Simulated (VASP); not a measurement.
Here is a VASP 6.6.1 calculation.

INCAR

```
PREC     = Accurate       # precision mode
ENCUT    = 400            # plane-wave cutoff, eV
EDIFF    = 1E-6           # SCF threshold, eV
ISMEAR   = 0              # smearing method
SIGMA    = 0.02           # smearing width, eV
LREAL    = F              # projectors in reciprocal space
LASPH    = T              # aspherical terms in the spheres
NELM     = 120            # most SCF steps
ALGO     = Normal         # electronic algorithm
ISIF     = 2              # what is computed and relaxed
LWAVE    = F              # write WAVECAR
LCHARG   = F              # write CHGCAR
LDIPOL   = T            
IDIPOL   = 3            
DIPOL    = 0.5 0.5 0.500
GGA      = CA             # functional
NBANDS   = 16             # bands
GGA_COMPAT= F            
NELMDL   = -8
```

KPOINTS

```
Automatic mesh
0
Gamma
  12 12 1
```

File POSCAR:

```
GaAs
1.0
    3.7060000000      0.0000000000      0.0000000000
   -1.8530000000      3.2094901464      0.0000000000
    0.0000000000      0.0000000000     28.0000000000
Ga As
1 1
Direct
    0.3333333333      0.6666666667      0.5127500000
    0.6666666667      0.3333333333      0.4872500000
```

Potentials or basis: VASP PAW LDA potentials, release 64 (Ga_d, As).

Command:

```console
$ cat potpaw_LDA.64/Ga_d/POTCAR potpaw_LDA.64/As/POTCAR > POTCAR
$ mpirun -np 1 vasp_std > vasp.out
```

Q: What does it give for the band gap on the k mesh?

A: 0.99 eV (least direct gap 1.75 eV).

Q: Estimate the largest force.

A: 0.161 eV/Å.

Forces in eV/Å, atoms in the order of the input:
```
Ga   0.000  0.000  0.161
As   0.000  0.000 -0.161
```

The LDA single point behind this (2 atoms in its input) took 1.8 min (wall time) on one MPI rank of Intel Xeon 8481C. The host was shared with other jobs.
